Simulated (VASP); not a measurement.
# Al2O3 (Pbcn) in VASP: relaxation of shape and atoms at fixed volume with PBE

Aim: the relaxation of shape and atoms at fixed volume of Al2O3 with PBE.

All numbers are computed with VASP 6.6.1; they aren't measurements. Logs are shortened: lines on timing, memory, paths and dates and some standing lists are left out, and cuts for length are marked.

## Step 1: The cell of the first run

It takes space group Pbcn (No. 60, orthorhombic). Conventional cell: a = 7.162 Å, b = 4.896 Å, c = 5.037 Å, α = 90.00°, β = 90.00°, γ = 90.00°. Al (site symmetry 1) has 6 O at 1.89 to 2.05 Å within 2.5 Å. O (site symmetry 1) has 4 Al at 1.91 to 2.05 Å and 9 O at 2.54 to 2.81 Å within 2.9 Å. O (site symmetry 2) has 4 Al at 1.89 to 1.99 Å and 8 O at 2.54 to 2.68 Å within 2.7 Å.

## Step 2: Relaxation of shape and atoms at fixed volume, PBE (8.83 Å³/atom)

INCAR reads:

```
PREC = Accurate ; ENCUT = 600
EDIFF = 1E-6 ; ISMEAR = 0
SIGMA = 0.02 ; LREAL = Auto
LASPH = True ; NELM = 100
ALGO = Normal ; ISIF = 4
LWAVE = False ; LCHARG = False
GGA = PE ; IBRION = 2
NSW = 50 ; EDIFFG = -0.01
KPAR = 4
```

KPOINTS reads:

```
regular mesh
0
Gamma
  4 6 6
```

POSCAR reads:

```
Al2O3
1.0
    7.1615065014      0.0000000000      0.0000000000
    0.0000000000      4.8955671846      0.0000000000
    0.0000000000      0.0000000000      5.0367735334
Al O
8 12
Direct
    0.3904511748      0.2521508468      0.0305457060
    0.6095488252      0.2521508468      0.4694542940
    0.1095488252      0.2478491532      0.5305457060
    0.8904511748      0.2478491532      0.9694542940
    0.6095488252      0.7478491532      0.9694542940
    0.3904511748      0.7478491532      0.5305457060
    0.8904511748      0.7521508468      0.4694542940
    0.1095488252      0.7521508468      0.0305457060
    0.6539986656      0.1069697581      0.1019782641
    0.3460013344      0.1069697581      0.3980217359
    0.8460013344      0.3930302419      0.6019782641
    0.1539986656      0.3930302419      0.8980217359
    0.3460013344      0.8930302419      0.8980217359
    0.6539986656      0.8930302419      0.6019782641
    0.1539986656      0.6069697581      0.3980217359
    0.8460013344      0.6069697581      0.1019782641
    0.0000000000      0.0494463152      0.2500000000
    0.5000000000      0.4505536848      0.7500000000
    0.0000000000      0.9505536848      0.7500000000
    0.5000000000      0.5494463152      0.2500000000
```

Potentials or basis: VASP PAW PBE potentials, release 64 (Al, O).

Started as:

```bash
cat potpaw_PBE.64/Al/POTCAR potpaw_PBE.64/O/POTCAR > POTCAR
mpirun -np 4 vasp_std > vasp.out
```

OUTCAR:

```text
PREC = Accurate
   ENCUT = 600
   EDIFF = 1E-6
   ISMEAR = 0
   LREAL = Auto
   LASPH = True
   NELM = 100
   ISIF = 4
   GGA = PE
   IBRION = 2
   NSW = 50
   EDIFFG = -0.01

 ion  position               nearest neighbor table
   1  0.390  0.252  0.031-  18 1.89  13 1.91  12 1.95  20 1.99  10 2.01   9 2.05   2 2.71   5 2.91
                             5 2.94   8 3.17   8 3.17   3 3.22   3 3.22   2 3.23
   2  0.610  0.252  0.469-  18 1.89  14 1.91  11 1.95  20 1.99   9 2.01  10 2.05   1 2.71   6 2.91
                             6 2.94   7 3.17   7 3.17   4 3.22   4 3.22   1 3.23
   3  0.110  0.248  0.531-  17 1.89  15 1.91  10 1.95  19 1.99  12 2.01  11 2.05   4 2.71   7 2.91
                             7 2.94   6 3.17   6 3.17   1 3.22   1 3.22   4 3.23
   4  0.890  0.248  0.969-  17 1.89  16 1.91   9 1.95  19 1.99  11 2.01  12 2.05   3 2.71   8 2.91
                             8 2.94   5 3.17   5 3.17   2 3.22   2 3.22   3 3.23
   5  0.610  0.748  0.969-  20 1.89   9 1.91  16 1.95  18 1.99  14 2.01  13 2.05   6 2.71   1 2.91
                             1 2.94   4 3.17   4 3.17   7 3.22   7 3.22   6 3.23
   6  0.390  0.748  0.531-  20 1.89  10 1.91  15 1.95  18 1.99  13 2.01  14 2.05   5 2.71   2 2.91
                             2 2.94   3 3.17   3 3.17   8 3.22   8 3.22   5 3.23
   7  0.890  0.752  0.469-  19 1.89  11 1.91  14 1.95  17 1.99  16 2.01  15 2.05   8 2.71   3 2.91
                             3 2.94   2 3.17   2 3.17   5 3.22   5 3.22   8 3.23
   8  0.110  0.752  0.031-  19 1.89  12 1.91  13 1.95  17 1.99  15 2.01  16 2.05   7 2.71   4 2.91
                             4 2.94   1 3.17   1 3.17   6 3.22   6 3.22   7 3.23
   9  0.654  0.107  0.102-   5 1.91   4 1.95   2 2.01   1 2.05
  10  0.346  0.107  0.398-   6 1.91   3 1.95   1 2.01   2 2.05
  11  0.846  0.393  0.602-   7 1.91   2 1.95   4 2.01   3 2.05
  12  0.154  0.393  0.898-   8 1.91   1 1.95   3 2.01   4 2.05
  13  0.346  0.893  0.898-   1 1.91   8 1.95   6 2.01   5 2.05
  14  0.654  0.893  0.602-   2 1.91   7 1.95   5 2.01   6 2.05
  15  0.154  0.607  0.398-   3 1.91   6 1.95   8 2.01   7 2.05
  16  0.846  0.607  0.102-   4 1.91   5 1.95   7 2.01   8 2.05
  17  0.000  0.049  0.250-   3 1.89   4 1.89   7 1.99   8 1.99
  18  0.500  0.451  0.750-   1 1.89   2 1.89   5 1.99   6 1.99
  19  0.000  0.951  0.750-   7 1.89   8 1.89   3 1.99   4 1.99
  20  0.500  0.549  0.250-   5 1.89   6 1.89   1 1.99   2 1.99

  LATTYP: Found a simple orthorhombic cell.
 ALAT       =     4.8955671846
 B/A-ratio  =     1.0288437159
 C/A-ratio  =     1.4628553202

  Lattice vectors:

 A1 = (   0.0000000000,   4.8955671846,   0.0000000000)
 A2 = (   0.0000000000,   0.0000000000,   5.0367735334)
 A3 = (   7.1615065014,   0.0000000000,   0.0000000000)

Analysis of symmetry for initial positions (statically):
=====================================================================
 Subroutine PRICEL returns:
 Original cell was already a primitive cell.

 Routine SETGRP: Setting up the symmetry group for a
 simple orthorhombic supercell.

 Subroutine GETGRP returns: Found  8 space group operations
 (whereof  2 operations were pure point group operations)
[... 173 lines left out ...]
     AMIX     =   0.40;   BMIX     =  1.00
     AMIX_MAG =   1.60;   BMIX_MAG =  1.00
  volume/ion in A,a.u.               =       8.83        59.58
  Fermi-wavevector in a.u.,A,eV,Ry     =   1.336119  2.524900 24.289329  1.785215
  Thomas-Fermi vector in A             =   2.464771
   LORBIT       =      0    0 simple, 1 ext, 2 COOP (PROOUT), +10 PAW based schemes
   GGA     = PE    functional components
   LHFCALC =     F    Hartree Fock is set to
   AEXX    =    0.0000 exact exchange contribution
   IVDW    =     0    specifies the selected vdW correction
   LEPSILON=     F    determine dielectric tensor
   LRPA    =     F    only Hartree local field effects (RPA)
 conjugate gradient relaxation of ions
 non-spin polarized calculation
 Gauss-broadening in eV      SIGMA  =   0.02
  energy-cutoff  :      600.00
  volume of cell :      176.59
 maximum number of plane-waves:      5940
 NGX is ok and might be reduce to    60

--------------------------------------- Ionic step        1  -------------------------------------------

 number of electron      96.0000007 magnetization

 Free energy of the ion-electron system (eV)
  ---------------------------------------------------
  ext. energy  EPLUGINS =         0.00000000
  ---------------------------------------------------
  free energy    TOTEN  =      -147.69188557 eV

  energy without entropy =     -147.69188557  energy(sigma->0) =     -147.69188557

------------------------ aborting loop because EDIFF is reached ----------------------------------------

  FORCE on cell =-STRESS in cart. coord.  units (eV):
  Direction    XX          YY          ZZ          XY          YZ          ZX
  --------------------------------------------------------------------------------------
  -------------------------------------------------------------------------------------
  Total       -7.3985089     -8.0580794     -7.7878539      0.0000000     -0.0000000      0.0000000
  in kB      -67.1266467    -73.1109280    -70.6591730      0.0000000     -0.0000000      0.0000000
  external PRESSURE =     -70.2989159 kB  Pullay stress =       0.0000000 kB
[... 149 lines left out ...]
--------------------------------------- Ionic step        4  -------------------------------------------

 number of electron      96.0000011 magnetization

 Free energy of the ion-electron system (eV)
  ---------------------------------------------------
  ext. energy  EPLUGINS =         0.00000000
  ---------------------------------------------------
  free energy    TOTEN  =      -147.69412956 eV

  energy without entropy =     -147.69412956  energy(sigma->0) =     -147.69412956

 E-fermi :   6.0887     XC(G=0): -11.5749

 val. band max:        5.9595173751   @ k =   0.0000   0.0000   0.0000
 cond. band min:      10.9384135431   @ k =   0.0000   0.0000   0.0000
 fundamental gap:      4.9788961679
 Fermi energy:         6.0886856405

 k-point     1 :       0.0000    0.0000    0.0000
  band No.  band energies     occupation
      1     -12.9930      2.00000
      2     -11.9613      2.00000
      3     -11.2282      2.00000
      4     -11.0141      2.00000
      5     -10.9567      2.00000
      6     -10.7554      2.00000
[... 1477 lines left out ...]
     58      15.7558      0.00000
     59      16.3332      0.00000

 [... further k-points ...]

------------------------ aborting loop because EDIFF is reached ----------------------------------------

  FORCE on cell =-STRESS in cart. coord.  units (eV):
  Direction    XX          YY          ZZ          XY          YZ          ZX
  --------------------------------------------------------------------------------------
  -------------------------------------------------------------------------------------
  Total       -7.7235830     -7.4899160     -7.5679095      0.0000000     -0.0000000      0.0000000
  in kB      -70.0760433    -67.9559827    -68.6636177      0.0000000     -0.0000000      0.0000000
  external PRESSURE =     -68.8985479 kB  Pullay stress =       0.0000000 kB
[... 35 lines left out ...]
  FREE ENERGIE OF THE ION-ELECTRON SYSTEM (eV)
  ---------------------------------------------------
  free  energy   TOTEN  =      -147.6941295578 eV

  energy  without entropy=     -147.6941295578  energy(sigma->0) =     -147.69412956

 reached required accuracy - stopping structural energy minimisation
```

CONTCAR:

```text
Al2O3
   1.00000000000000
     7.1666125165877625    0.0000000000000000    0.0000000000000000
     0.0000000000000000    4.8920146374176721    0.0000000000000000
     0.0000000000000000   -0.0000000000000000    5.0368400342714841
  Al              O
     8    12
Direct
     0.3908463735939685    0.2520411204849745    0.0296630591006001
     0.6091536264060315    0.2520411204849745    0.4703369408993999
     0.1091536264060316    0.2479588795150255    0.5296630591006001
     0.8908463735939685    0.2479588795150255    0.9703369408993999
     0.6091536264060315    0.7479588795150255    0.9703369408993999
     0.3908463735939685    0.7479588795150255    0.5296630591006001
[... 12 lines left out ...]
     1.0000000000000000    0.9512895605953026    0.7500000000000000
     0.5000000000000000    0.5487104394046974    0.2500000000000000

  0.00000000E+00  0.00000000E+00  0.00000000E+00
  0.00000000E+00  0.00000000E+00  0.00000000E+00
  0.00000000E+00  0.00000000E+00  0.00000000E+00
  0.00000000E+00  0.00000000E+00  0.00000000E+00
  0.00000000E+00  0.00000000E+00  0.00000000E+00
  0.00000000E+00  0.00000000E+00  0.00000000E+00
[... 12 lines left out ...]
  0.00000000E+00  0.00000000E+00  0.00000000E+00
  0.00000000E+00  0.00000000E+00  0.00000000E+00
```

It took 17 min on 4 MPI ranks of Oxide Virtual Turin-like, shared host; peak memory 0.53 GiB.

Results:

* Free energy: -147.6941 eV
* Energy gained by relaxing: 0.1 meV/atom
* Ionic steps: 4
* Pressure after relaxing: -6.9 GPa
* Largest force after relaxing: 0.005 eV/Å
* Band gap on the k mesh: 4.98 eV

Forces in eV/Å, atoms in the order of the input:
```
Al   0.004  0.001  0.000
Al  -0.004  0.001  0.000
Al  -0.004 -0.001  0.000
Al   0.004 -0.001  0.000
Al  -0.004 -0.001  0.000
Al   0.004 -0.001  0.000
Al   0.004  0.001  0.000
Al  -0.004  0.001  0.000
O    0.001  0.001 -0.004
O   -0.001  0.001  0.004
O   -0.001 -0.001 -0.004
O    0.001 -0.001  0.004
O   -0.001 -0.001  0.004
O    0.001 -0.001 -0.004
O    0.001  0.001  0.004
O   -0.001  0.001 -0.004
O    0.000 -0.005  0.000
O    0.000  0.005  0.000
O    0.000  0.005  0.000
O    0.000 -0.005  0.000
```

Step by step:
```csv
step,energy change (eV),largest force (eV/Å),pressure (GPa),volume (Å³)
1,0.0000,0.0687,-7.03,176.59
2,-0.0019,0.0243,-6.93,176.59
3,-0.0020,0.0231,-6.90,176.59
4,-0.0022,0.0055,-6.89,176.59
```

Final structure:
```xyz
20
Lattice="7.1666 0.0000 0.0000 0.0000 4.8920 0.0000 0.0000 0.0000 5.0368" Properties=species:S:1:pos:R:3 pbc="T T T"
Al    2.8010    1.2330    0.1494
Al    4.3656    1.2330    2.3690
Al    0.7823    1.2130    2.6678
Al    6.3844    1.2130    4.8874
Al    4.3656    3.6590    4.8874
Al    2.8010    3.6590    2.6678
Al    6.3844    3.6790    2.3690
Al    0.7823    3.6790    0.1494
O     4.6858    0.5223    0.5122
O     2.4808    0.5223    2.0062
O     6.0641    1.9237    3.0306
O     1.1025    1.9237    4.5247
O     2.4808    4.3697    4.5247
O     4.6858    4.3697    3.0306
O     1.1025    2.9683    2.0062
O     6.0641    2.9683    0.5122
O     7.1666    0.2383    1.2592
O     3.5833    2.2077    3.7776
O     7.1666    4.6537    3.7776
O     3.5833    2.6843    1.2592
```

Levels at points of the mesh, in eV from the valence-band top:
```
           k point  band 46  band 47  band 48  band 49  band 50  band 51
(0.00, 0.00, 0.00)    -0.15    -0.14     0.00     4.98     8.14     8.23
(0.50, 0.00, 0.00)    -0.27    -0.11    -0.11     6.51     6.51     9.15
(0.00, 0.50, 0.00)    -0.47    -0.10    -0.10     7.49     7.49     8.32
(0.50, 0.50, 0.00)    -0.25    -0.18    -0.18     8.07     8.07     8.11
(0.00, 0.00, 0.50)    -0.25    -0.11    -0.11     7.53     7.53     8.23
(0.50, 0.00, 0.50)    -0.30    -0.30    -0.30     8.02     8.02     8.02
(0.00, 0.50, 0.50)    -0.24    -0.24    -0.24     8.62     8.62     8.62
(0.50, 0.50, 0.50)    -0.47    -0.47    -0.47     8.49     8.49     8.49
```

A k mesh can miss the band edges.
